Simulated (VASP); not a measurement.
Runs of VASP 6.6.1 on Sc. The structure is that of space group Fd-3m (No. 227), or close to it. The cells are those of the table. This isn't the form of Sc at room conditions, which is hcp.

| task | cell | gap on the mesh (eV) | pressure (GPa) |
| --- | --- | --- | --- |
| electric field gradients | a = 4.613 Å, angles 60.0°, 2 atoms | none | -0.2 |
| electric field gradients | a = 4.657 Å, angles 60.0°, 2 atoms | none | -0.3 |
| single point | a = 4.613 Å, angles 60.0°, 2 atoms | none | -0.2 |
| electric field gradients | a = 4.521 Å, angles 60.0°, 2 atoms | none | 0.4 |
| electric field gradients | a = 4.568 Å, angles 60.0°, 2 atoms | none | (a) |
| electric field gradients | a = 4.475 Å, angles 60.0°, 2 atoms | none | 1.1 |

Alike in all rows: level PBE; potentials or basis VASP PAW PBE potentials, release 64 (Sc_sv); no spin polarisation; k mesh 10 × 10 × 10; cutoff (eV) 520; smearing fermi-dirac 0.03 eV.

Fill in the values left out.

(a) 0.0.

A gap of «none» marks levels without a gap at the run's occupations.

Time and hardware: 6 timed runs behind this (inputs of 2 atoms) took 70 to 86 s of wall time each (median 81 s), on one MPI rank of Intel Xeon 8259CL. For example: PBE single point, 70 s. Launch command: `mpirun -np 1 vasp_std > vasp.out`. The hosts were shared with other jobs.
